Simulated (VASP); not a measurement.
A run of VASP 6.6.1 is set up as follows.

The input POSCAR:

```
SiC
1.0
    0.0570675000      2.1740000000      2.1740000000
    2.2310675000      0.0000000000      2.2310675000
    2.1740000000      2.1740000000      0.0570675000
Si C
1 1
Direct
    0.0000000000      0.0000000000      0.0000000000
    0.7500000000      0.7500000000      0.7500000000
```

The input INCAR.step1:

```
  ALGO = Normal
  EDIFF = 1E-4
  ENCUT = 520
  GGA = PE
  ISMEAR = 0
  LASPH = T
  LCHARG = F
  LREAL = F
  LWAVE = T
  NBANDS = 11
  NELM = 100
  PREC = Accurate
  SIGMA = 0.05
```

Contents of INCAR.step2:

```
  ALGO = Normal
  EDIFF = 1E-7
  ENCUT = 520
  ISIF = 2
  ISMEAR = 0
  ISTART = 1
  LASPH = T
  LCHARG = F
  LMIXTAU = T
  LREAL = F
  LWAVE = F
  METAGGA = R2SCAN
  NBANDS = 11
  NELM = 100
  PREC = Accurate
  SIGMA = 0.05
```

File KPOINTS:

```
k-points
0
Gamma
  12 12 12
```

Potentials or basis: VASP PAW PBE potentials, release 64 (Si, C).

Run with:

```bash
$ cat potpaw_PBE.64/Si/POTCAR potpaw_PBE.64/C/POTCAR > POTCAR
$ cp INCAR.step1 INCAR
$ mpirun -np 1 vasp_std > vasp.out
$ cp INCAR.step2 INCAR
$ mpirun -np 1 vasp_std > vasp.out
```

What does it give for the band gap on the k mesh?

1.45 eV (least direct gap 4.52 eV).

Predict the largest force.

0.419 eV/Å.

Estimate the pressure.

2.0 GPa.

Forces in eV/Å, atoms in the order of the input:
```
Si   0.000 -0.419  0.000
C    0.000  0.419  0.000
```

Caveat: the cell differs from its parent crystal (strain +0.0525 x Voigt [0, 0, 0, 0, 1, 0]); the PAW data sets were made with another functional, which shifts forces and pressure a little. A k mesh can miss the band edges.

The r2SCAN single point behind this (2 atoms in its input) took 5.3 min (wall time) on one MPI rank of AMD EPYC 7R43 (Zen 3). The host was shared with other jobs, which can slow a run.
